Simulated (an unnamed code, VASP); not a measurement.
**One calculation of AgCl, two programs**

Contents of POSCAR:

```
AgCl
1.0
    3.9166764516      0.0000000000      0.1936473103
    0.0000000000      3.9212458794      0.0000000000
   -0.2730091651      0.0000000000      5.5375287241
Ag Cl
2 2
Direct
    0.2500546113      0.2500000000      0.2500028373
    0.7499453887      0.7500000000      0.7499971627
    0.7500376354      0.7500000000      0.2499967117
    0.2499623646      0.2500000000      0.7500032883
```

INCAR.step1

```
  PREC = Accurate
  ENCUT = 520
  ISMEAR = 0
  SIGMA = 0.01
  LREAL = F
  LASPH = T
  NELM = 80
  NBANDS = 26
  GGA = PE
  ALGO = Normal
  EDIFF = 1E-4
  LWAVE = T
  LCHARG = F
```

Contents of INCAR.step2:

```
  PREC = Accurate
  ENCUT = 520
  EDIFF = 1E-7
  ISMEAR = 0
  SIGMA = 0.01
  LREAL = F
  LASPH = T
  NELM = 80
  ALGO = Normal
  ISIF = 2
  LWAVE = F
  LCHARG = F
  METAGGA = R2SCAN
  LMIXTAU = T
  NBANDS = 26
  ISTART = 1
```

File KPOINTS:

```
Automatic mesh
0
Gamma
  6 6 6
```

Input for the unnamed code:

```yaml
crystal:
  lattice:
    - [3.9166764516, 0.0, 0.1936473103]
    - [0.0, 3.9212458794, 0.0]
    - [-0.2730091651, 0.0, 5.5375287241]
  atoms:
    - { symbol: Ag, position: [0.2500546113, 0.25, 0.2500028373] }
    - { symbol: Ag, position: [0.7499453887, 0.75, 0.7499971627] }
    - { symbol: Cl, position: [0.7500376354, 0.75, 0.2499967117] }
    - { symbol: Cl, position: [0.2499623646, 0.25, 0.7500032883] }
kpoints:
  mp_grid: { grid: [6, 6, 6] }
  band_path:
    path:
      - [0.0, 0.0, 0.0]
      - [0.500013693, 0.499986307, 9.88128e-05]
      - [0.500013693, 0.499986307, 0.5000988079]
      - [0.500013693, 0.0, 0.5000988079]
      - [0.2498826956, 0.0, 1.0000493721]
      - [0.7501446904, 0.0, 0.0001482438]
      - [0.7501446904, 0.2498690094, 0.0001482438]
      - [0.2498826956, 0.2498690094, 1.0000493721]
    npoints: 1
hamiltonian:
  xc: r2scan
scf:
  occupations: { method: fixed }
  n_extra_bands: 5
output:
  forces: true
  stress: true
  eigenvalues: true
```

Alike in both runs: task single point; functional r2SCAN; k mesh 6 × 6 × 6; no spin polarisation.

```csv
,VASP,unnamed code
version,VASP 6.6.1,unnamed code
potentials or method,"VASP PAW PBE potentials, release 64 (Ag, Cl)","plane waves, PAW"
plane-wave cutoff (eV),520,500
occupations,"gaussian, width 0.01 eV",fixed
valence electrons in the cell,36,52
```

VASP gave:

| Item | Value |
| --- | --- |
| gap on the k mesh at the Fermi level (eV) | 1.42 |
| pressure (GPa) | -0.1 |

**Question.** Estimate the unnamed code's values.

**Answer.** gap on the k mesh at the Fermi level (eV): 1.47; pressure (GPa): 0.0.

VASP's potentials were made for PBE, not for r2SCAN. VASP's potentials hold 36 valence electrons a cell and the unnamed code's 52, so a difference there can come from the potentials and not from the codes.

Cost of the runs:

|  | unnamed code | VASP |
| --- | --- | --- |
| wall time | 6.9 s | not given |
| run on | 2 threads | 1 core |
| processor | Intel Xeon 6975P-C (Granite Rapids) | Intel Xeon 6975P-C (Granite Rapids) |
| launch command | `dft run input.yaml --threads 2 --pin off --max-ram 2211MiB --backend cpu --events-out ev --progress --plain --runs-dir out` | `mpirun -np 1 vasp_std > vasp.out` |

Each run was timed once on a host shared with other jobs, which can slow it. A run may also have computed things that aren't shown. The unnamed code was a development build. These times show the scale of the cost.
